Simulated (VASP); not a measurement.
# TaSe2 (n.b) in VASP: single point with PBEsol

Aim: the single point of TaSe2 (n.b) with PBEsol.

Everything below comes from runs of VASP 6.6.1. Logs are shortened: lines on timing, memory, paths and dates and some standing lists are left out, and cuts for length are marked.

**1. The cell of the first run**

The cell holds a slab with vacuum, 3 atoms: a = 3.458 Å, b = 3.458 Å, c = 25.580 Å, α = 90.00°, β = 90.00°, γ = 120.00°.

**2. Single point, PBEsol**

INCAR reads:

```
SYSTEM = TaSe2
ALGO = Normal
DIPOL = 0.5 0.5 0.634
EDIFF = 1E-6
ENCUT = 400
GGA = PS
GGA_COMPAT = .FALSE.
IDIPOL = 3
ISIF = 2
ISMEAR = 0
LASPH = .TRUE.
LCHARG = .FALSE.
LDIPOL = .TRUE.
LREAL = .FALSE.
LWAVE = .FALSE.
NBANDS = 18
NELM = 120
NELMDL = -8
PREC = Accurate
SIGMA = 0.04
```

KPOINTS reads:

```
k-points
0
G
  12 12 1
  0 0 0
```

POSCAR reads:

```
TaSe2
1.0
    3.4583112490      0.0000000000      0.0000000000
   -1.7291556245      2.9949853958      0.0000000000
    0.0000000000      0.0000000000     25.5800000000
Se Ta
2 1
Direct
    0.3333333333      0.6666666667      0.5693372521
    0.3333333333      0.6666666667      0.6988028619
    0.6666666667      0.3333333333      0.6339981434
```

Potentials or basis: VASP PAW PBE potentials, release 64 (Se, Ta_pv).

Command:

```console
$ cat potpaw_PBE.64/Se/POTCAR potpaw_PBE.64/Ta_pv/POTCAR > POTCAR
$ mpirun -np 1 vasp_std > vasp.out
```

OUTCAR:

```text
SYSTEM = TaSe2
   EDIFF = 1E-6
   ENCUT = 400
   GGA = PS
   ISIF = 2
   ISMEAR = 0
   LASPH = .TRUE.
   LREAL = .FALSE.
   NELM = 120
   NELMDL = -8
   PREC = Accurate

 ion  position               nearest neighbor table
   1  0.333  0.667  0.569-   3 2.59   3 2.59   3 2.59
   2  0.333  0.667  0.699-   3 2.60   3 2.60   3 2.60
   3  0.667  0.333  0.634-   1 2.59   1 2.59   1 2.59   2 2.60   2 2.60   2 2.60

  LATTYP: Found a hexagonal cell.
 ALAT       =     3.4583112490
 C/A-ratio  =     7.3966737399

  Lattice vectors:

 A1 = (   3.4583112490,   0.0000000000,   0.0000000000)
 A2 = (  -1.7291556245,   2.9949853958,   0.0000000000)
 A3 = (   0.0000000000,   0.0000000000,  25.5800000000)

Analysis of symmetry for initial positions (statically):
=====================================================================
 Subroutine PRICEL returns:
 Original cell was already a primitive cell.

 Routine SETGRP: Setting up the symmetry group for a
 hexagonal supercell.

 Subroutine GETGRP returns: Found  6 space group operations
 (whereof  6 operations were pure point group operations)
 out of a pool of 24 trial point group operations.

The static configuration has the point symmetry C_3v.

Analysis of symmetry for dynamics (positions and initial velocities):
=====================================================================
 Subroutine PRICEL returns:
 Original cell was already a primitive cell.

 Routine SETGRP: Setting up the symmetry group for a
 hexagonal supercell.

 Subroutine GETGRP returns: Found  6 space group operations
 (whereof  6 operations were pure point group operations)
 out of a pool of 24 trial point group operations.

The dynamic configuration has the point symmetry C_3v.

 Subroutine INISYM returns: Found  6 space group operations
 (whereof  6 operations are pure point group operations),
 and found     1 'primitive' translations

----------------------------------------------------------------------------------------

                                     Primitive cell

  volume of cell :     264.9472

  direct lattice vectors                    reciprocal lattice vectors
     3.458311249  0.000000000  0.000000000     0.289158473  0.166945722  0.000000000
    -1.729155624  2.994985396  0.000000000     0.000000000  0.333891444  0.000000000
     0.000000000  0.000000000 25.580000000     0.000000000  0.000000000  0.039093041

  length of vectors
     3.458311249  3.458311249 25.580000000     0.333891444  0.333891444  0.039093041

  position of ions in fractional coordinates (direct lattice)
     0.333333333  0.666666667  0.569337252
     0.333333333  0.666666667  0.698802862
     0.666666667  0.333333333  0.633998143

  ion indices of the primitive-cell ions
   primitive index   ion index
                 1           1
                 2           2
                 3           3

----------------------------------------------------------------------------------------

 KPOINTS: k-points

Automatic generation of k-mesh.
 Grid dimensions read from file:
 generate k-points for:   12   12    1

 Generating k-lattice:

  Cartesian coordinates                     Fractional coordinates (reciprocal lattice)
     0.024096539  0.013912144  0.000000000     0.083333333  0.000000000  0.000000000
     0.000000000  0.027824287  0.000000000     0.000000000  0.083333333  0.000000000
     0.000000000  0.000000000  0.039093041     0.000000000  0.000000000  1.000000000

  Length of vectors
     0.027824287  0.027824287  0.039093041

  Shift w.r.t. Gamma in fractional coordinates (k-lattice)
     0.000000000  0.000000000  0.000000000

 Subroutine IBZKPT returns following result:
 ===========================================

 Found     19 irreducible k-points:

 Following reciprocal coordinates:
            Coordinates               Weight
  0.000000  0.000000  0.000000      1.000000
  0.083333  0.000000  0.000000      6.000000
  0.166667  0.000000  0.000000      6.000000
  0.250000  0.000000  0.000000      6.000000
  0.333333  0.000000  0.000000      6.000000
  0.416667  0.000000  0.000000      6.000000
[... 11 lines left out ...]
  0.333333  0.250000  0.000000     12.000000
  0.333333  0.333333  0.000000      2.000000
   k-points           NKPTS =     19   k-points in BZ     NKDIM =     19   number of bands    NBANDS=     18
   number of dos      NEDOS =    301   number of ions     NIONS =      3
   total plane-waves  NPLWV =  96768
   dimension x,y,z NGX =    24 NGY =   24 NGZ =  168
   dimension x,y,z NGXF=    48 NGYF=   48 NGZF=  336
   ions per type =               2   1
   NGX,Y,Z   is equivalent  to a cutoff of  11.54, 11.54, 10.92 a.u.
   NGXF,Y,Z  is equivalent  to a cutoff of  23.07, 23.07, 21.84 a.u.
 SYSTEM =  TaSe2
   PREC   = accura    normal or accurate (medium, high low for compatibility)
   ISTART =      0    job   : 0-new  1-cont  2-samecut
   ICHARG =      2    charge: 1-file 2-atom 10-const
   ISPIN  =      1    spin polarized calculation?
   LNONCOLLINEAR =      F non collinear calculations
   LSORBIT =      F    spin-orbit coupling
   LASPH  =      T    aspherical Exc in radial PAW
   ENCUT  =  400.0 eV  29.40 Ry    5.42 a.u.   5.64  5.64 41.71*2*pi/ulx,y,z
   NELM   =    120;   NELMIN=  2; NELMDL= -8     # of ELM steps
   EDIFF  = 0.1E-05   stopping-criterion for ELM
   LREAL  =      F    real-space projection
   EDIFFG = 0.1E-04   stopping-criterion for IOM
   NSW    =      0    number of steps for IOM
   IBRION =     -1    ionic relax: 0-MD 1-quasi-New 2-CG
   NFREE  =      0    steps in history (QN), initial steepest desc. (CG)
   ISIF   =      2    stress and relaxation
   ISYM   =      2    0-nonsym 1-usesym 2-fastsym
   POTIM  = 0.5000    time-step for ionic-motion
   TEBEG  =    0.0;   TEEND  =   0.0 temperature during run
   PSTRESS=    0.0 pullay stress
   NELECT =      23.0000    total number of electrons
   NUPDOWN=      -1.0000    fix difference up-down
   EMIN   =  10.00;   EMAX   =-10.00  energy-range for DOS
   EFERMI =   0.00;   METHOD = LEGACY
   ISMEAR =     0;   SIGMA  =   0.04  broadening in eV -4-tet -1-fermi 0-gaus
   EFERMI_NEDOS =   21; number of points for ismear=-14 and -15
   IALGO  =     38    algorithm
   IMIX   =      4    mixing-type and parameters
     AMIX     =   0.40;   BMIX     =  1.00
     AMIX_MAG =   1.60;   BMIX_MAG =  1.00
  volume/ion in A,a.u.               =      88.32       595.98
  Fermi-wavevector in a.u.,A,eV,Ry     =   0.724877  1.369819  7.149136  0.525447
  Thomas-Fermi vector in A             =   1.815457
   LORBIT       =      0    0 simple, 1 ext, 2 COOP (PROOUT), +10 PAW based schemes
   GGA     = PS    functional components
   LHFCALC =     F    Hartree Fock is set to
   AEXX    =    0.0000 exact exchange contribution
   IVDW    =     0    specifies the selected vdW correction
   LEPSILON=     F    determine dielectric tensor
   LRPA    =     F    only Hartree local field effects (RPA)
 non-spin polarized calculation
 Gauss-broadening in eV      SIGMA  =   0.04
  energy-cutoff  :      400.00
  volume of cell :      264.95
 maximum number of plane-waves:      4859
 NGX is ok and might be reduce to    24
   NGX = 11   NGY = 11   NGZ = 83

 dipolmoment           0.000000      0.000000     -0.000099 electrons x Angstroem

 number of electron      22.9999997 magnetization

 dipolmoment           0.000000      0.000000      0.000362 electrons x Angstroem

 Free energy of the ion-electron system (eV)
  ---------------------------------------------------
  ext. energy  EPLUGINS =         0.00000000
  ---------------------------------------------------
  free energy    TOTEN  =       -22.67173476 eV

  energy without entropy =      -22.66978562  energy(sigma->0) =      -22.67076019

 E-fermi :  -3.1757     XC(G=0):  -2.9857

 val. band max:       -3.1998191496   @ k =   0.1667   0.1667   0.0000
 cond. band min:      -3.0606235662   @ k =   0.3333   0.1667   0.0000
 fundamental gap:      0.1391955834
 Fermi energy:        -3.1757456080

 k-point     1 :       0.0000    0.0000    0.0000
  band No.  band energies     occupation
      1     -37.6857      2.00000
      2     -37.6248      2.00000
      3     -37.6248      2.00000
      4     -17.1999      2.00000
      5     -15.9326      2.00000
      6      -8.5853      2.00000
[... 10 lines left out ...]
     17       0.9949      0.00000
     18       2.0902      0.00000

 k-point     2 :       0.0833    0.0000    0.0000
  band No.  band energies     occupation
      1     -37.6830      2.00000
      2     -37.6387      2.00000
      3     -37.6280      2.00000
      4     -17.1122      2.00000
      5     -15.8960      2.00000
      6      -8.4694      2.00000
[... 10 lines left out ...]
     17       1.5030      0.00000
     18       2.2199      0.00000

 k-point     3 :       0.1667    0.0000    0.0000
  band No.  band energies     occupation
      1     -37.6762      2.00000
      2     -37.6754      2.00000
      3     -37.6367      2.00000
      4     -16.8629      2.00000
      5     -15.7923      2.00000
      6      -8.1471      2.00000
[... 10 lines left out ...]
     17       2.2299      0.00000
     18       2.5733      0.00000

 k-point     4 :       0.2500    0.0000    0.0000
  band No.  band energies     occupation
      1     -37.7271      2.00000
      2     -37.6651      2.00000
      3     -37.6486      2.00000
      4     -16.4948      2.00000
      5     -15.6406      2.00000
      6      -7.7486      2.00000
[... 270 lines left out ...]
      4     -15.6360      2.00000
      5     -15.2844      2.00000
      6      -8.0080      2.00000
[... 10 lines left out ...]
     17       3.3172      0.00000
     18       4.3751      0.00000

 k-point    18 :       0.3333    0.2500    0.0000
  band No.  band energies     occupation
      1     -37.7928      2.00000
      2     -37.7300      2.00000
      3     -37.6407      2.00000
      4     -15.4557      2.00000
      5     -15.2085      2.00000
      6      -8.0167      2.00000
[... 10 lines left out ...]
     17       2.8673      0.00000
     18       4.1179      0.00000

 k-point    19 :       0.3333    0.3333    0.0000
  band No.  band energies     occupation
      1     -37.7786      2.00000
      2     -37.7526      2.00000
      3     -37.6393      2.00000
      4     -15.3908      2.00000
      5     -15.1786      2.00000
      6      -7.7640      2.00000
[... 10 lines left out ...]
     17       3.1381      0.00000
     18       3.4608      0.00000

------------------------ aborting loop because EDIFF is reached ----------------------------------------

 vacuum level on the upper side and lower side of the slab       (xc-potential included)        -0.007        -0.013

  FORCE on cell =-STRESS in cart. coord.  units (eV):
  Direction    XX          YY          ZZ          XY          YZ          ZX
  --------------------------------------------------------------------------------------
  -------------------------------------------------------------------------------------
  Total       -0.8873368     -0.8873368      0.1027183      0.0000000      0.0000000     -0.0000000
  in kB       -5.3658649     -5.3658649      0.6211536      0.0000000      0.0000000     -0.0000000
  external PRESSURE =      -3.3701921 kB  Pullay stress =       0.0000000 kB

 VOLUME and BASIS-vectors are now :
 -----------------------------------------------------------------------------
  energy-cutoff  :      400.00
  volume of cell :      264.95
      direct lattice vectors                 reciprocal lattice vectors
     3.458311249  0.000000000  0.000000000     0.289158473  0.166945722  0.000000000
    -1.729155624  2.994985396  0.000000000     0.000000000  0.333891444  0.000000000
     0.000000000  0.000000000 25.580000000     0.000000000  0.000000000  0.039093041

 POSITION                                       TOTAL-FORCE (eV/Angst)
 -----------------------------------------------------------------------------------
     -0.00000      1.99666     14.56365         0.000000     -0.000000     -0.056934
     -0.00000      1.99666     17.87538         0.000000      0.000000      0.020016
      1.72916      0.99833     16.21767        -0.000000      0.000000      0.036918
 -----------------------------------------------------------------------------------
    total drift:                               -0.000000      0.000000     -0.000125

  FREE ENERGIE OF THE ION-ELECTRON SYSTEM (eV)
  ---------------------------------------------------
  free  energy   TOTEN  =       -22.6717347593 eV

  energy  without entropy=      -22.6697856212  energy(sigma->0) =      -22.67076019

 vacuum level on the upper side and lower side of the slab         2.311         2.305
```

It took 2.9 min on 1 thread of Intel Xeon 8259CL, shared host; peak memory 0.3 GiB.

What came out:

| Quantity | Value |
| --- | --- |
| Free energy | -22.6717 eV |
| Largest force | 0.057 eV/Å |

Forces on the atoms (eV/Å):
```
Se   0.000  0.000 -0.057
Se   0.000  0.000  0.020
Ta   0.000  0.000  0.037
```

Levels at points of the mesh, in eV from the Fermi level:
| k point | band 8 | band 9 | band 10 | band 11 | band 12 | band 13 | band 14 | band 15 |
| --- | --- | --- | --- | --- | --- | --- | --- | --- |
| (0.00, 0.00, 0.00) | -1.96 | -1.45 | -0.86 | -0.86 | 0.79 | 3.27 | 3.27 | 3.43 |
| (0.50, 0.00, 0.00) | -3.57 | -2.49 | -1.42 | -0.88 | -0.31 | 3.16 | 3.49 | 4.16 |

Caveat: the PAW data sets were made with another functional, which shifts forces and pressure a little; spin-orbit coupling is left out, which moves the levels of the heavy elements.
